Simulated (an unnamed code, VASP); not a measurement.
# SiNi: VASP beside the unnamed code

Contents of POSCAR:

```
SiNi
1.0
    4.4648149096      0.0000000000      0.0000000000
    0.0000000000      4.4648149096      0.0000000000
    0.0000000000      0.0000000000      4.4648149096
Si Ni
4 4
Direct
    0.8585590567      0.8585590567      0.8585590567
    0.6414409433      0.1414409433      0.3585590567
    0.3585590567      0.6414409433      0.1414409433
    0.1414409433      0.3585590567      0.6414409433
    0.1481541612      0.1481541612      0.1481541612
    0.3518458388      0.8518458388      0.6481541612
    0.6481541612      0.3518458388      0.8518458388
    0.8518458388      0.6481541612      0.3518458388
```

The input INCAR.step1:

```
SYSTEM = SiNi
PREC = Accurate ; ENCUT = 520
ISMEAR = 0 ; SIGMA = 0.15
LREAL = .False. ; LASPH = .True.
NELM = 60 ; NBANDS = 38
GGA = PE ; ALGO = Normal
EDIFF = 1E-4 ; LWAVE = .True.
LCHARG = .False.
```

INCAR.step2

```
SYSTEM = SiNi
PREC = Accurate ; ENCUT = 520
EDIFF = 1E-6 ; ISMEAR = 0
SIGMA = 0.15 ; LREAL = .False.
LASPH = .True. ; NELM = 60
ALGO = Normal ; ISIF = 2
LWAVE = .False. ; LCHARG = .True.
METAGGA = R2SCAN ; LMIXTAU = .True.
LELF = .True. ; LVHAR = .True.
NBANDS = 38 ; ISTART = 1
```

File KPOINTS:

```
Automatic mesh
0
Gamma
  10 10 10
  0 0 0
```

Input for the unnamed code:

```yaml
crystal:
  lattice:
    - [4.4648149096, 0.0, 0.0]
    - [0.0, 4.4648149096, 0.0]
    - [0.0, 0.0, 4.4648149096]
  atoms:
    - { symbol: Si, position: [0.8585590567, 0.8585590567, 0.8585590567] }
    - { symbol: Si, position: [0.6414409433, 0.1414409433, 0.3585590567] }
    - { symbol: Si, position: [0.3585590567, 0.6414409433, 0.1414409433] }
    - { symbol: Si, position: [0.1414409433, 0.3585590567, 0.6414409433] }
    - { symbol: Ni, position: [0.1481541612, 0.1481541612, 0.1481541612] }
    - { symbol: Ni, position: [0.3518458388, 0.8518458388, 0.6481541612] }
    - { symbol: Ni, position: [0.6481541612, 0.3518458388, 0.8518458388] }
    - { symbol: Ni, position: [0.8518458388, 0.6481541612, 0.3518458388] }
basis:
  ecutwfc: 500
kpoints:
  mp_grid: { grid: [10, 10, 10] }
hamiltonian:
  xc: r2scan
scf:
  occupations: { method: gaussian, width: 0.15 }
output:
  forces: true
  stress: true
  eigenvalues: true
```

Change from the starting cell: mode 21 (334.1 1/cm) frozen in, largest displacement -0.090 Å.

Alike in both runs: task single point; functional r2SCAN; k mesh 10 × 10 × 10; occupations gaussian, width 0.15 eV; no spin polarisation.

|  | VASP | unnamed code |
| --- | --- | --- |
| version | VASP 6.6.1 | unnamed code |
| potentials or method | VASP PAW PBE potentials, release 64 (Si, Ni) | scalar-relativistic, plane waves, PAW |
| plane-wave cutoff (eV) | 520 | 500 |
| valence electrons in the cell | 56 | 88 |

|  | VASP | unnamed code | unnamed code less VASP |
| --- | --- | --- | --- |
| gap on the k mesh at the Fermi level (eV) | none | none | - |
| pressure (GPa) | 0.9 | 0.8 | -0.12 |
| rms of the force components (eV/Å) | 0.447 | 0.445 | -0.0020 |

VASP's potentials were made for PBE, not for r2SCAN. Atom by atom the forces differ by 0.002 eV/Å (rms over components). A gap of «none» marks a metal or a gap that the smearing closes. With one functional, cell and mesh, what is left measures potentials, basis and numerics. VASP's potentials hold 56 valence electrons a cell and the unnamed code's 88, so a difference there can come from the potentials and not from the codes.

Run times:

|  | VASP | unnamed code |
| --- | --- | --- |
| wall time | not given | 17 s |
| run on | 1 core | 2 threads |
| processor | AMD EPYC 9R45 (Zen 5) | AMD EPYC 9R45 (Zen 5) |
| launch command | `mpirun -np 1 vasp_std > vasp.out` | `dft run input.yaml --threads 2 --pin off --max-ram 5120MiB --backend cpu --events-out ev --progress --plain --runs-dir out` |

Each run was timed once on a host shared with other jobs, which can slow it. A run may also have computed things that aren't shown. The unnamed code was a development build.
